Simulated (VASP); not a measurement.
# As in VASP: single point with PBE+D4

Aim: the single point of As with PBE+D4.

Everything below comes from runs of VASP 6.6.1. Logs are shortened: lines on timing, memory, paths and dates and some standing lists are left out, and cuts for length are marked.

## 1. The cell of the first run

The cell holds a slab with vacuum, 2 atoms: a = 3.595 Å, b = 3.595 Å, c = 22.480 Å, α = 90.00°, β = 90.00°, γ = 120.00°.

## 2. Single point, PBE+D4

The input, INCAR:

```
  PREC = Accurate
  ENCUT = 400
  EDIFF = 1E-6
  ISMEAR = 0
  SIGMA = 0.04
  LREAL = False
  LASPH = True
  NELM = 120
  ALGO = Normal
  ISIF = 2
  LWAVE = False
  LCHARG = False
  LDIPOL = True
  IDIPOL = 3
  DIPOL = 0.5 0.5 0.645
  GGA = PE
  IVDW = 13
  NBANDS = 12
  GGA_COMPAT = False
  NELMDL = -8
```

The input, KPOINTS:

```
Automatic mesh
0
Gamma
  12 12 1
```

The input, POSCAR:

```
As
1.0
    3.5953302845      0.0000000000      0.0000000000
   -1.7976651423      3.1136473614      0.0000000000
    0.0000000000      0.0000000000     22.4800000000
As
2
Direct
    0.6666666667      0.3333333333      0.6140875667
    0.0000000000      0.0000000000      0.6759673597
```

Potentials or basis: VASP PAW PBE potentials, release 64 (As).

Run with:

```bash
$ cat potpaw_PBE.64/As/POTCAR > POTCAR
$ mpirun -np 1 vasp_std > vasp.out
```

OUTCAR:

```text
PREC = Accurate
   ENCUT = 400
   EDIFF = 1E-6
   ISMEAR = 0
   LREAL = False
   LASPH = True
   NELM = 120
   ISIF = 2
   GGA = PE
   IVDW = 13
   NELMDL = -8

 ion  position               nearest neighbor table
   1  0.667  0.333  0.614-   2 2.50   2 2.50   2 2.50
   2  0.000  0.000  0.676-   1 2.50   1 2.50   1 2.50

  LATTYP: Found a hexagonal cell.
 ALAT       =     3.5953302845
 C/A-ratio  =     6.2525549035

  Lattice vectors:

 A1 = (   3.5953302845,   0.0000000000,   0.0000000000)
 A2 = (  -1.7976651423,   3.1136473614,   0.0000000000)
 A3 = (   0.0000000000,   0.0000000000,  22.4800000000)

Analysis of symmetry for initial positions (statically):
=====================================================================
 Subroutine PRICEL returns:
 Original cell was already a primitive cell.

 Routine SETGRP: Setting up the symmetry group for a
 hexagonal supercell.

 Subroutine GETGRP returns: Found 12 space group operations
 (whereof  6 operations were pure point group operations)
 out of a pool of 24 trial point group operations.

The static configuration has the point symmetry C_3v.
 The point group associated with its full space group is D_3d.

Analysis of symmetry for dynamics (positions and initial velocities):
=====================================================================
 Subroutine PRICEL returns:
 Original cell was already a primitive cell.

 Routine SETGRP: Setting up the symmetry group for a
 hexagonal supercell.

 Subroutine GETGRP returns: Found 12 space group operations
 (whereof  6 operations were pure point group operations)
 out of a pool of 24 trial point group operations.

The dynamic configuration has the point symmetry C_3v.
 The point group associated with its full space group is D_3d.

 Subroutine INISYM returns: Found 12 space group operations
 (whereof  6 operations are pure point group operations),
 and found     1 'primitive' translations

----------------------------------------------------------------------------------------

                                     Primitive cell

  volume of cell :     251.6544

  direct lattice vectors                    reciprocal lattice vectors
     3.595330285  0.000000000  0.000000000     0.278138563  0.160583374  0.000000000
    -1.797665142  3.113647361  0.000000000     0.000000000  0.321166749  0.000000000
     0.000000000  0.000000000 22.480000000     0.000000000  0.000000000  0.044483986

  length of vectors
     3.595330285  3.595330285 22.480000000     0.321166749  0.321166749  0.044483986

  position of ions in fractional coordinates (direct lattice)
     0.666666667  0.333333333  0.614087567
     0.000000000  0.000000000  0.675967360

  ion indices of the primitive-cell ions
   primitive index   ion index
                 1           1
                 2           2

----------------------------------------------------------------------------------------

 KPOINTS: Automatic mesh

Automatic generation of k-mesh.
 Grid dimensions read from file:
 generate k-points for:   12   12    1

 Generating k-lattice:

  Cartesian coordinates                     Fractional coordinates (reciprocal lattice)
     0.023178214  0.013381948  0.000000000     0.083333333  0.000000000  0.000000000
     0.000000000  0.026763896  0.000000000     0.000000000  0.083333333  0.000000000
     0.000000000  0.000000000  0.044483986     0.000000000  0.000000000  1.000000000

  Length of vectors
     0.026763896  0.026763896  0.044483986

  Shift w.r.t. Gamma in fractional coordinates (k-lattice)
     0.000000000  0.000000000  0.000000000

 Subroutine IBZKPT returns following result:
 ===========================================

 Found     19 irreducible k-points:

 Following reciprocal coordinates:
            Coordinates               Weight
  0.000000  0.000000  0.000000      1.000000
  0.083333 -0.000000  0.000000      6.000000
  0.166667  0.000000  0.000000      6.000000
  0.250000  0.000000  0.000000      6.000000
  0.333333  0.000000  0.000000      6.000000
  0.416667 -0.000000  0.000000      6.000000
[... 11 lines left out ...]
  0.333333  0.250000  0.000000     12.000000
  0.333333  0.333333  0.000000      2.000000
   k-points           NKPTS =     19   k-points in BZ     NKDIM =     19   number of bands    NBANDS=     12
   number of dos      NEDOS =    301   number of ions     NIONS =      2
   total plane-waves  NPLWV =  86400
   dimension x,y,z NGX =    24 NGY =   24 NGZ =  150
   dimension x,y,z NGXF=    48 NGYF=   48 NGZF=  300
   ions per type =               2
   NGX,Y,Z   is equivalent  to a cutoff of  11.10, 11.10, 11.09 a.u.
   NGXF,Y,Z  is equivalent  to a cutoff of  22.19, 22.19, 22.19 a.u.
 SYSTEM =  unknown system
   PREC   = accura    normal or accurate (medium, high low for compatibility)
   ISTART =      0    job   : 0-new  1-cont  2-samecut
   ICHARG =      2    charge: 1-file 2-atom 10-const
   ISPIN  =      1    spin polarized calculation?
   LNONCOLLINEAR =      F non collinear calculations
   LSORBIT =      F    spin-orbit coupling
   LASPH  =      T    aspherical Exc in radial PAW
   ENCUT  =  400.0 eV  29.40 Ry    5.42 a.u.   5.86  5.86 36.66*2*pi/ulx,y,z
   NELM   =    120;   NELMIN=  2; NELMDL= -8     # of ELM steps
   EDIFF  = 0.1E-05   stopping-criterion for ELM
   LREAL  =      F    real-space projection
   EDIFFG = 0.1E-04   stopping-criterion for IOM
   NSW    =      0    number of steps for IOM
   IBRION =     -1    ionic relax: 0-MD 1-quasi-New 2-CG
   NFREE  =      0    steps in history (QN), initial steepest desc. (CG)
   ISIF   =      2    stress and relaxation
   ISYM   =      2    0-nonsym 1-usesym 2-fastsym
   POTIM  = 0.5000    time-step for ionic-motion
   TEBEG  =    0.0;   TEEND  =   0.0 temperature during run
   PSTRESS=    0.0 pullay stress
   NELECT =      10.0000    total number of electrons
   NUPDOWN=      -1.0000    fix difference up-down
   EMIN   =  10.00;   EMAX   =-10.00  energy-range for DOS
   EFERMI =   0.00;   METHOD = LEGACY
   ISMEAR =     0;   SIGMA  =   0.04  broadening in eV -4-tet -1-fermi 0-gaus
   EFERMI_NEDOS =   21; number of points for ismear=-14 and -15
   IALGO  =     38    algorithm
   IMIX   =      4    mixing-type and parameters
     AMIX     =   0.40;   BMIX     =  1.00
     AMIX_MAG =   1.60;   BMIX_MAG =  1.00
  volume/ion in A,a.u.               =     125.83       849.12
  Fermi-wavevector in a.u.,A,eV,Ry     =   0.558650  1.055696  4.246243  0.312090
  Thomas-Fermi vector in A             =   1.593764
   LORBIT       =      0    0 simple, 1 ext, 2 COOP (PROOUT), +10 PAW based schemes
   GGA     = PE    functional components
   LHFCALC =     F    Hartree Fock is set to
   AEXX    =    0.0000 exact exchange contribution
   IVDW    =    13    specifies the selected vdW correction
   LEPSILON=     F    determine dielectric tensor
   LRPA    =     F    only Hartree local field effects (RPA)
 non-spin polarized calculation
 Gauss-broadening in eV      SIGMA  =   0.04
  energy-cutoff  :      400.00
  volume of cell :      251.65
 maximum number of plane-waves:      4600
 NGX is ok and might be reduce to    24

 number of electron      10.0000000 magnetization

 dipolmoment           0.000000      0.000000     -0.000000 electrons x Angstroem

 number of electron       9.9999997 magnetization

 dipolmoment           0.000000      0.000000      0.000001 electrons x Angstroem

 Free energy of the ion-electron system (eV)
  ---------------------------------------------------
  ext. energy  EPLUGINS =         0.00000000
  ---------------------------------------------------
  free energy    TOTEN  =        -9.33230599 eV

  energy without entropy =       -9.33230599  energy(sigma->0) =       -9.33230599

 E-fermi :  -3.4560     XC(G=0):  -2.3348

 val. band max:       -3.6892224195   @ k =   0.0000   0.0000   0.0000
 cond. band min:      -2.0688797230   @ k =   0.3333   0.0000   0.0000
 fundamental gap:      1.6203426965
 Fermi energy:        -3.4559718858

 k-point     1 :       0.0000    0.0000    0.0000
  band No.  band energies     occupation
      1     -17.2155      2.00000
      2     -10.8517      2.00000
      3      -4.2400      2.00000
      4      -3.6892      2.00000
      5      -3.6892      2.00000
      6      -1.7150      0.00000
      7      -0.1687      0.00000
      8      -0.1687      0.00000
      9       1.1642      0.00000
     10       1.3969      0.00000
     11       1.9954      0.00000
     12       2.4300      0.00000

 k-point     2 :       0.0833   -0.0000    0.0000
  band No.  band energies     occupation
      1     -17.1226      2.00000
      2     -10.8381      2.00000
      3      -4.5875      2.00000
      4      -4.1945      2.00000
      5      -3.8976      2.00000
      6      -1.0941      0.00000
      7      -0.2760      0.00000
      8       0.0450      0.00000
      9       1.2967      0.00000
     10       1.5079      0.00000
     11       2.1024      0.00000
     12       2.5412      0.00000

 k-point     3 :       0.1667    0.0000    0.0000
  band No.  band energies     occupation
      1     -16.8468      2.00000
      2     -10.8457      2.00000
      3      -5.9161      2.00000
      4      -4.3592      2.00000
      5      -4.0963      2.00000
      6      -1.4175      0.00000
      7       0.4194      0.00000
      8       0.4654      0.00000
      9       1.6298      0.00000
     10       1.8493      0.00000
     11       2.4141      0.00000
     12       2.8576      0.00000
[... 211 lines left out ...]
 k-point    18 :       0.3333    0.2500    0.0000
  band No.  band energies     occupation
      1     -14.2748      2.00000
      2     -13.0435      2.00000
      3      -7.8538      2.00000
      4      -6.1499      2.00000
      5      -5.2337      2.00000
      6      -1.4315      0.00000
      7       0.4280      0.00000
      8       1.0115      0.00000
      9       4.0608      0.00000
     10       4.6788      0.00000
     11       4.8931      0.00000
     12       5.3724      0.00000

 k-point    19 :       0.3333    0.3333    0.0000
  band No.  band energies     occupation
      1     -13.6433      2.00000
      2     -13.6433      2.00000
      3      -8.0867      2.00000
      4      -5.6723      2.00000
      5      -5.6723      2.00000
      6      -1.6778      0.00000
      7       0.9098      0.00000
      8       0.9098      0.00000
      9       4.4025      0.00000
     10       5.2483      0.00000
     11       5.2483      0.00000
     12       6.0310      0.00000

------------------------ aborting loop because EDIFF is reached ----------------------------------------

 vacuum level on the upper side and lower side of the slab       (xc-potential included)        -0.008        -0.008

  DFT-D4 for vdW energy calculation

  Edisp (eV):   -0.48721

  FORCE on cell =-STRESS in cart. coord.  units (eV):
  Direction    XX          YY          ZZ          XY          YZ          ZX
  --------------------------------------------------------------------------------------
  -------------------------------------------------------------------------------------
  Total      -0.29547    -0.29547     0.10672     0.00000     0.00000     0.00000
  in kB      -1.88111    -1.88111     0.67941     0.00000     0.00000     0.00000
  external pressure =       -1.03 kB  Pullay stress =        0.00 kB

 VOLUME and BASIS-vectors are now :
 -----------------------------------------------------------------------------
  energy-cutoff  :      400.00
  volume of cell :      251.65
      direct lattice vectors                 reciprocal lattice vectors
     3.595330285  0.000000000  0.000000000     0.278138563  0.160583374  0.000000000
    -1.797665142  3.113647361  0.000000000     0.000000000  0.321166749  0.000000000
     0.000000000  0.000000000 22.480000000     0.000000000  0.000000000  0.044483986

 POSITION                                       TOTAL-FORCE (eV/Angst)
 -----------------------------------------------------------------------------------
      1.79767      1.03788     13.80469         0.000000      0.000000     -0.075218
      0.00000      0.00000     15.19575        -0.000000      0.000000      0.075218
 -----------------------------------------------------------------------------------
    total drift:                               -0.000000      0.000000      0.000008

  FREE ENERGIE OF THE ION-ELECTRON SYSTEM (eV)
  ---------------------------------------------------
  free  energy   TOTEN  =        -9.8195120205 eV

  energy  without entropy=       -9.8195120205  energy(sigma->0) =       -9.81951202

 vacuum level on the upper side and lower side of the slab         1.666         1.666
```

Wall time 50 s (1 thread of Intel Xeon (Emerald Rapids), shared host); peak memory 0.27 GiB.

Results:

```
Free energy                : -9.8195 eV
Largest force              : 0.075 eV/Å
Band gap on the k mesh     : 1.62 eV (least direct gap 1.97 eV)
Dispersion energy per atom : -0.244 eV
```

Forces in eV/Å, atoms in the order of the input:
```
As   0.000  0.000 -0.075
As   0.000  0.000  0.075
```
